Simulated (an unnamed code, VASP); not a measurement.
Two plane-wave programs on Hf

```xyz
3
Lattice="4.9192 0.0000 0.0000 -2.4596 4.2602 0.0000 0.0000 0.0000 3.0611" Properties=species:S:1:pos:R:3 pbc="T T T"
Hf    2.4596    1.4201    1.5305
Hf    0.0000    2.8401    1.5305
Hf    0.0000    0.0000    0.0000
```

Alike in both runs: task single point; functional r2SCAN; k mesh 12 × 12 × 14; occupations gaussian, width 0.1 eV; no spin polarisation.

|  | VASP | unnamed code |
| --- | --- | --- |
| version | VASP 6.6.1 | unnamed code |
| potentials or method | VASP PAW PBE potentials, release 64 (Hf_pv) | scalar-relativistic, plane waves, PAW |
| plane-wave cutoff (eV) | 550 | 500 |
| valence electrons in the cell | 30 | 78 |

|  | VASP | unnamed code | unnamed code less VASP |
| --- | --- | --- | --- |
| gap on the k mesh at the Fermi level (eV) | none | none | - |
| pressure (GPa) | 3.1 | 3.7 | +0.55 |
| traceless stress, the component that is largest in VASP (GPa) | -0.12 | -0.11 | +0.011 |

VASP's potentials were made for PBE, not for r2SCAN. A gap of «none» marks a metal or a gap that the smearing closes. The functional is the same, so the differences come from potentials, cutoffs and numerics. VASP's potentials hold 30 valence electrons a cell and the unnamed code's 78, so a difference there can come from the potentials and not from the codes.

Spin-orbit coupling is off throughout.

How long it took:

|  | VASP | unnamed code |
| --- | --- | --- |
| wall time | not given | 12 s |
| run on | 1 core | 2 threads |
| processor | virtual AMD Turin | Intel Xeon 6975P-C (Granite Rapids) |
| launch command | `mpirun -np 1 vasp_std > vasp.out` | `dft run input.yaml --threads 2 --pin off --max-ram 5120MiB --backend cpu --events-out ev --progress --plain --runs-dir out` |

Each run was timed once on a shared host, so it is rough. A run may also have computed things that aren't shown. The unnamed code was a development build.
